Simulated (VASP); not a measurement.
# Si (Fd-3m) in VASP: further runs

The runs below take Si through single point, relaxation of cell and atoms, with r2SCAN.

Program: VASP 6.6.1. These are calculated values, not measurements. Logs are shortened: lines on timing, memory, paths and dates and some standing lists are left out, and cuts for length are marked.

### Step 1. The cell of the first run

Symmetry: Fd-3m, No. 227, cubic system. The conventional cell has a = 5.320 Å, b = 5.320 Å, c = 5.320 Å, α = 90.00°, β = 90.00°, γ = 90.00°. Within 3.0 Å of Si (site symmetry -43m) lie 4 Si at 2.30 Å.

### Step 2. Single point, r2SCAN

Input file POSCAR:

```
Si
1.0
    0.0000000000      2.6601083290      2.6601083290
    2.6601083290      0.0000000000      2.6601083290
    2.6601083290      2.6601083290      0.0000000000
Si
2
Direct
    0.7500000000      0.7500000000      0.7500000000
    0.5000000000      0.5000000000      0.5000000000
```

Input file INCAR.step1:

```
PREC = Accurate ; ENCUT = 550
ISMEAR = 0 ; SIGMA = 0.01
LREAL = F ; LASPH = T
NELM = 120 ; NBANDS = 11
GGA = PE ; ALGO = Normal
EDIFF = 1E-5 ; LWAVE = T
LCHARG = F ; GGA_COMPAT = F
```

Input file INCAR.step2:

```
PREC = Accurate ; ENCUT = 550
EDIFF = 1E-6 ; ISMEAR = 0
SIGMA = 0.01 ; LREAL = F
LASPH = T ; NELM = 120
ALGO = Normal ; ISIF = 2
LWAVE = F ; LCHARG = T
METAGGA = R2SCAN ; LMIXTAU = T
LELF = T ; LVHAR = T
NBANDS = 11 ; ISTART = 1
GGA_COMPAT = F
```

Input file KPOINTS:

```
Automatic mesh
0
Gamma
  10 10 10
```

Potentials or basis: VASP PAW PBE potentials, release 64 (Si).

The run is started by

```sh
$ cat potpaw_PBE.64/Si/POTCAR > POTCAR
$ cp INCAR.step1 INCAR
$ mpirun -np 1 vasp_std > vasp.out
$ cp INCAR.step2 INCAR
$ mpirun -np 1 vasp_std > vasp.out
```

OUTCAR:

```text
PREC = Accurate
   ENCUT = 550
   EDIFF = 1E-6
   ISMEAR = 0
   LREAL = F
   LASPH = T
   NELM = 120
   ISIF = 2
   METAGGA = R2SCAN
   ISTART = 1

 ion  position               nearest neighbor table
   1  0.750  0.750  0.750-   2 2.30   2 2.30   2 2.30   2 2.30
   2  0.500  0.500  0.500-   1 2.30   1 2.30   1 2.30   1 2.30

  LATTYP: Found a face centered cubic cell.
 ALAT       =     5.3202166580

  Lattice vectors:

 A1 = (   0.0000000000,   2.6601083290,   2.6601083290)
 A2 = (   2.6601083290,   0.0000000000,   2.6601083290)
 A3 = (   2.6601083290,   2.6601083290,   0.0000000000)

Analysis of symmetry for initial positions (statically):
=====================================================================
 Subroutine PRICEL returns:
 Original cell was already a primitive cell.

 Routine SETGRP: Setting up the symmetry group for a
 face centered cubic supercell.

 Subroutine GETGRP returns: Found 48 space group operations
 (whereof 24 operations were pure point group operations)
 out of a pool of 48 trial point group operations.

The static configuration has the point symmetry T_d .
 The point group associated with its full space group is O_h .

Analysis of symmetry for dynamics (positions and initial velocities):
=====================================================================
 Subroutine PRICEL returns:
 Original cell was already a primitive cell.

 Routine SETGRP: Setting up the symmetry group for a
 face centered cubic supercell.

 Subroutine GETGRP returns: Found 48 space group operations
 (whereof 24 operations were pure point group operations)
 out of a pool of 48 trial point group operations.

The dynamic configuration has the point symmetry T_d .
 The point group associated with its full space group is O_h .

 Subroutine INISYM returns: Found 48 space group operations
 (whereof 24 operations are pure point group operations),
 and found     1 'primitive' translations

----------------------------------------------------------------------------------------

                                     Primitive cell

  volume of cell :      37.6468

  direct lattice vectors                    reciprocal lattice vectors
     0.000000000  2.660108329  2.660108329    -0.187962270  0.187962270  0.187962270
     2.660108329  0.000000000  2.660108329     0.187962270 -0.187962270  0.187962270
     2.660108329  2.660108329  0.000000000     0.187962270  0.187962270 -0.187962270

  length of vectors
     3.761961276  3.761961276  3.761961276     0.325560202  0.325560202  0.325560202

  position of ions in fractional coordinates (direct lattice)
     0.750000000  0.750000000  0.750000000
     0.500000000  0.500000000  0.500000000

  ion indices of the primitive-cell ions
   primitive index   ion index
                 1           1
                 2           2

----------------------------------------------------------------------------------------

 KPOINTS: Automatic mesh

Automatic generation of k-mesh.
 Grid dimensions read from file:
 generate k-points for:   10   10   10

 Generating k-lattice:

  Cartesian coordinates                     Fractional coordinates (reciprocal lattice)
    -0.018796227  0.018796227  0.018796227     0.100000000  0.000000000  0.000000000
     0.018796227 -0.018796227  0.018796227     0.000000000  0.100000000  0.000000000
     0.018796227  0.018796227 -0.018796227     0.000000000  0.000000000  0.100000000

  Length of vectors
     0.032556020  0.032556020  0.032556020

  Shift w.r.t. Gamma in fractional coordinates (k-lattice)
     0.000000000  0.000000000  0.000000000

 Subroutine IBZKPT returns following result:
 ===========================================

 Found     47 irreducible k-points:

 Following reciprocal coordinates:
            Coordinates               Weight
  0.000000  0.000000  0.000000      1.000000
  0.100000  0.000000  0.000000      8.000000
  0.200000  0.000000  0.000000      8.000000
  0.300000  0.000000  0.000000      8.000000
  0.400000  0.000000  0.000000      8.000000
  0.500000  0.000000  0.000000      4.000000
[... 16 lines left out ...]
  0.300000  0.300000  0.000000      6.000000
  0.400000  0.300000  0.000000     24.000000
 [... further k-points ...]
   k-points           NKPTS =     47   k-points in BZ     NKDIM =     47   number of bands    NBANDS=     11
   number of dos      NEDOS =    301   number of ions     NIONS =      2
   total plane-waves  NPLWV =  27000
   dimension x,y,z NGX =    30 NGY =   30 NGZ =   30
   dimension x,y,z NGXF=    60 NGYF=   60 NGZF=   60
   ions per type =               2
   NGX,Y,Z   is equivalent  to a cutoff of  13.26, 13.26, 13.26 a.u.
   NGXF,Y,Z  is equivalent  to a cutoff of  26.51, 26.51, 26.51 a.u.
 SYSTEM =  unknown system
   PREC   = accura    normal or accurate (medium, high low for compatibility)
   ISTART =      1    job   : 0-new  1-cont  2-samecut
   ICHARG =      0    charge: 1-file 2-atom 10-const
   ISPIN  =      1    spin polarized calculation?
   LNONCOLLINEAR =      F non collinear calculations
   LSORBIT =      F    spin-orbit coupling
   LASPH  =      T    aspherical Exc in radial PAW
   ENCUT  =  550.0 eV  40.42 Ry    6.36 a.u.   7.19  7.19  7.19*2*pi/ulx,y,z
   NELM   =    120;   NELMIN=  2; NELMDL=  0     # of ELM steps
   EDIFF  = 0.1E-05   stopping-criterion for ELM
   LREAL  =      F    real-space projection
   EDIFFG = 0.1E-04   stopping-criterion for IOM
   NSW    =      0    number of steps for IOM
   IBRION =     -1    ionic relax: 0-MD 1-quasi-New 2-CG
   NFREE  =      0    steps in history (QN), initial steepest desc. (CG)
   ISIF   =      2    stress and relaxation
   ISYM   =      2    0-nonsym 1-usesym 2-fastsym
   POTIM  = 0.5000    time-step for ionic-motion
   TEBEG  =    0.0;   TEEND  =   0.0 temperature during run
   PSTRESS=    0.0 pullay stress
   NELECT =       8.0000    total number of electrons
   NUPDOWN=      -1.0000    fix difference up-down
   EMIN   =  10.00;   EMAX   =-10.00  energy-range for DOS
   EFERMI =   0.00;   METHOD = LEGACY
   ISMEAR =     0;   SIGMA  =   0.01  broadening in eV -4-tet -1-fermi 0-gaus
   EFERMI_NEDOS =   21; number of points for ismear=-14 and -15
   IALGO  =     38    algorithm
   IMIX   =      4    mixing-type and parameters
     AMIX     =   0.40;   BMIX     =  1.00
     AMIX_MAG =   1.60;   BMIX_MAG =  1.00
  volume/ion in A,a.u.               =      18.82       127.03
  Fermi-wavevector in a.u.,A,eV,Ry     =   0.976927  1.846125 12.985218  0.954387
  Thomas-Fermi vector in A             =   2.107584
   LORBIT       =      0    0 simple, 1 ext, 2 COOP (PROOUT), +10 PAW based schemes
   METAGGA = R2SCAN    functional components
   LHFCALC =     F    Hartree Fock is set to
   AEXX    =    0.0000 exact exchange contribution
   IVDW    =     0    specifies the selected vdW correction
   LEPSILON=     F    determine dielectric tensor
   LRPA    =     F    only Hartree local field effects (RPA)
 non-spin polarized calculation
 Gauss-broadening in eV      SIGMA  =   0.01
  energy-cutoff  :      550.00
  volume of cell :       37.65
 maximum number of plane-waves:      1117
 NGX is ok and might be reduce to    30

 number of electron       7.9999999 magnetization

 Free energy of the ion-electron system (eV)
  ---------------------------------------------------
  ext. energy  EPLUGINS =         0.00000000
  ---------------------------------------------------
  free energy    TOTEN  =       -17.49260316 eV

  energy without entropy =      -17.49260316  energy(sigma->0) =      -17.49260316

 E-fermi :   6.4241     XC(G=0): -10.1031

 val. band max:        6.3845637027   @ k =   0.0000   0.0000   0.0000
 cond. band min:       7.0564122447   @ k =   0.4000   0.4000   0.0000
 fundamental gap:      0.6718485420
 Fermi energy:         6.4241418302

 k-point     1 :       0.0000    0.0000    0.0000
  band No.  band energies     occupation
      1      -6.5936      2.00000
      2       6.3846      2.00000
      3       6.3846      2.00000
      4       6.3846      2.00000
      5       9.1687      0.00000
      6       9.1687      0.00000
      7       9.1687      0.00000
      8      11.1529      0.00000
      9      14.5360      0.00000
     10      14.5360      0.00000
     11      15.3846      0.00000

 k-point     2 :       0.1000    0.0000    0.0000
  band No.  band energies     occupation
      1      -6.4484      2.00000
      2       5.1989      2.00000
      3       6.1615      2.00000
      4       6.1615      2.00000
      5       9.3578      0.00000
      6       9.4978      0.00000
      7       9.4978      0.00000
      8      11.9358      0.00000
      9      14.1647      0.00000
     10      14.1647      0.00000
     11      15.9488      0.00000

 k-point     3 :       0.2000    0.0000    0.0000
  band No.  band energies     occupation
      1      -6.0194      2.00000
      2       3.1885      2.00000
      3       5.7373      2.00000
      4       5.7373      2.00000
      5       9.1429      0.00000
      6      10.0545      0.00000
      7      10.0545      0.00000
      8      13.6593      0.00000
      9      13.8498      0.00000
     10      13.8498      0.00000
     11      16.5303      0.00000
[... 267 lines left out ...]
 k-point    23 :       0.3000    0.3000    0.0000
  band No.  band energies     occupation
      1      -4.8748      2.00000
      2       1.7873      2.00000
      3       3.8901      2.00000
      4       3.8901      2.00000
      5       7.3697      0.00000
      6       9.0045      0.00000
      7      13.7561      0.00000
      8      13.7561      0.00000
      9      16.4635      0.00000
     10      17.0629      0.00000
     11      20.2492      0.00000

 k-point    24 :       0.4000    0.3000    0.0000
  band No.  band energies     occupation
      1      -4.1927      2.00000
      2       0.6699      2.00000
      3       3.2039      2.00000
      4       3.6632      2.00000
      5       7.5662      0.00000
      6       8.8305      0.00000
      7      14.1676      0.00000
      8      14.1767      0.00000
      9      17.6421      0.00000
     10      18.7972      0.00000
     11      19.8206      0.00000

 [... further k-points ...]

------------------------ aborting loop because EDIFF is reached ----------------------------------------

  FORCE on cell =-STRESS in cart. coord.  units (eV):
  Direction    XX          YY          ZZ          XY          YZ          ZX
  --------------------------------------------------------------------------------------
  -------------------------------------------------------------------------------------
  Total        1.7562068      1.7562068      1.7562068      0.0000000     -0.0000000      0.0000000
  in kB       74.7408901     74.7408901     74.7408901      0.0000000     -0.0000000      0.0000000
  external PRESSURE =      74.7408901 kB  Pullay stress =       0.0000000 kB

 VOLUME and BASIS-vectors are now :
 -----------------------------------------------------------------------------
  energy-cutoff  :      550.00
  volume of cell :       37.65
      direct lattice vectors                 reciprocal lattice vectors
     0.000000000  2.660108329  2.660108329    -0.187962270  0.187962270  0.187962270
     2.660108329  0.000000000  2.660108329     0.187962270 -0.187962270  0.187962270
     2.660108329  2.660108329  0.000000000     0.187962270  0.187962270 -0.187962270

 POSITION                                       TOTAL-FORCE (eV/Angst)
 -----------------------------------------------------------------------------------
      3.99016      3.99016      3.99016         0.000000      0.000000     -0.000000
      2.66011      2.66011      2.66011        -0.000000     -0.000000      0.000000
 -----------------------------------------------------------------------------------
    total drift:                                0.000000     -0.000000     -0.000000

  FREE ENERGIE OF THE ION-ELECTRON SYSTEM (eV)
  ---------------------------------------------------
  free  energy   TOTEN  =       -17.4926031570 eV

  energy  without entropy=      -17.4926031570  energy(sigma->0) =      -17.49260316
```

Run time: 2 min. Hardware: 1 thread of Intel Xeon 8481C, shared host; peak memory 0.16 GiB.

What came out:

| Item | Value |
| --- | --- |
| Free energy | -17.4926 eV |
| Pressure | 7.5 GPa |
| Band gap on the k mesh | 0.67 eV (least direct gap 2.78 eV) |

Levels at points of the mesh, in eV from the valence-band top:
```
           k point  band 2  band 3  band 4  band 5  band 6  band 7
(0.00, 0.00, 0.00)    0.00    0.00    0.00    2.78    2.78    2.78
(0.50, 0.00, 0.00)   -7.58   -1.33   -1.33    2.12    3.55    3.55
(0.50, 0.50, 0.00)   -8.37   -3.19   -3.19    0.80    0.80   11.46
```

Caveat: the cell stands under pressure; the PAW data sets were made with another functional, which shifts forces and pressure a little. A k mesh can miss the band edges.

[end of part 1 of 2]
